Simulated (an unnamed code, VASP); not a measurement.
## Rb2Si2S in VASP and in the unnamed code

```
Rb Si S
1.0
     5.11890    0.00000    0.00000
     0.00000    5.11890    0.00000
     0.00000    0.00000    6.25276
Rb Si S
2 2 1
Cartesian
  0.0000 0.0000 0.0000
  2.5595 2.5595 3.1264
  0.0000 2.5595 0.0000
  2.5595 0.0000 0.0000
  2.5595 2.5595 0.0000
```

Alike in both runs: task relaxation of cell and atoms; functional PBE; k mesh 4 × 4 × 4; occupations gaussian, width 0.1 eV; no spin polarisation.

|  | VASP | unnamed code |
| --- | --- | --- |
| version | VASP 6.6.1 | unnamed code |
| potentials or method | VASP PAW PBE potentials, release 64 (Rb_sv, Si, S), cutoff 600 eV | scalar-relativistic, plane waves, PAW |
| valence electrons in the cell | 32 | 32 |

The unnamed code gave:

```
gap on the k mesh at the Fermi level, each at its own relaxed structure (eV)  : none
relaxed volume (Å³/atom)                                                      : 43.14
relaxed length of the cell vector where the two differ most in proportion (Å) : 5.818
```

Question: Which values does VASP return?

Answer: gap on the k mesh at the Fermi level, each at its own relaxed structure (eV): none; relaxed volume (Å³/atom): 43.50; relaxed length of the cell vector where the two differ most in proportion (Å): 5.856.

A gap of «none» marks a metal or a gap that the smearing closes.

Noted on VASP's run: the volume moved by over 15 %.

Time and hardware:

|  | VASP | unnamed code |
| --- | --- | --- |
| wall time | not given | 25 s |
| run on | 1 core | 1 thread |
| processor | AMD EPYC 7R43 (Zen 3) | Intel Xeon Platinum 8259CL (Skylake/Cascade Lake) |
| launch command | `mpirun -np 1 vasp_std > vasp.out` | `dft run input.yaml --threads 1 --pin off --max-ram 2048MiB --backend cpu --events-out ev --progress --plain --runs-dir out` |

Each time is that of a single run on a host shared with other jobs, which can slow it. The unnamed code's time covers its whole relaxation, of 5 steps. The unnamed code was a development build. These times show the scale of the cost.
